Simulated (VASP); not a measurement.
Set up this calculation in VASP 6.6.1, as the native input.

| Quantity | Value |
| --- | --- |
| Task | relaxation of cell and atoms |
| Functional | LDA |
| Potentials or basis | VASP PAW LDA potentials, release 64 (Mg, I) |
| Cutoff | 500 eV |
| k mesh | 6 × 6 × 1 |
| Occupations | fermi-dirac, width 0.02 eV |
| Spin | no spin polarisation |
| Dipole correction | yes |
| Further INCAR settings | ALGO = Normal; EDIFF = 1e-07; NELMDL = -8; IBRION = 2; EDIFFG = -0.005; NSW = 80; ISIF = 3 |

The structure of MgI2 lies in POSCAR:

```
MgI2
1.0
    4.0993569042      0.0000000000      0.0000000000
   -2.0496784521      3.5501472182      0.0000000000
    0.0000000000      0.0000000000     30.9076676032
Mg I
1 2
Direct
    0.3333333333      0.6666666667      0.2911898793
    0.6666666667      0.3333333333      0.3510035956
    0.6666666667      0.3333333333      0.2313761630
```

These files were run (other wordings do the same):

INCAR

```
SYSTEM = MgI2
PREC     = Accurate       ! precision mode
ENCUT    = 500            ! plane-wave cutoff, eV
EDIFF    = 1E-7           ! SCF threshold, eV
ISMEAR   = -1             ! smearing method
SIGMA    = 0.02           ! smearing width, eV
LREAL    = .FALSE.        ! projectors in reciprocal space
LASPH    = .TRUE.         ! aspherical terms in the spheres
NELM     = 120            ! most SCF steps
ALGO     = Normal         ! electronic algorithm
ISIF     = 3              ! what is computed and relaxed
LWAVE    = .FALSE.        ! write WAVECAR
LCHARG   = .FALSE.        ! write CHGCAR
LDIPOL   = .TRUE.       
IDIPOL   = 3            
DIPOL    = 0.5 0.5 0.291
GGA      = CA             ! functional
IBRION   = 2              ! ionic algorithm
NSW      = 80             ! ionic steps
EDIFFG   = -0.005         ! ionic threshold
GGA_COMPAT= .FALSE.      
NELMIN   = 4            
NELMDL   = -8           
LATTICE_CONSTRAINTS= .TRUE. .TRUE. .FALSE.
```

KPOINTS

```
Automatic mesh
0
G
  6 6 1
  0 0 0
```

Potentials or basis: VASP PAW LDA potentials, release 64 (Mg, I).

The run is started by

```sh
$ cat potpaw_LDA.64/Mg/POTCAR potpaw_LDA.64/I/POTCAR > POTCAR
$ mpirun -np 1 vasp_std > vasp.out
```

It gave:

```json
{
  "Relaxed cell": "a = 3.974 Å, b = 3.974 Å, c = 30.908 Å, α = 90.00°, β = 90.00°, γ = 120.00°",
  "Space group after relaxing (to 0.1 Å)": "P-6m2 (No. 187)",
  "Energy gained by relaxing": "20.0 meV/atom",
  "Ionic steps": "8",
  "Band gap on the k mesh": "2.74 eV (least direct gap 3.04 eV)"
}
```

Caveat: the relaxation moved the vacuum too, so the length across it says nothing of the material; spin-orbit coupling is left out, which moves the levels of the heavy elements.

Wall time 2.2 min on 1 thread of Intel(R) Xeon(R) 6975P-C (Granite Rapids), on a shared host, peak memory 0.4 GiB.
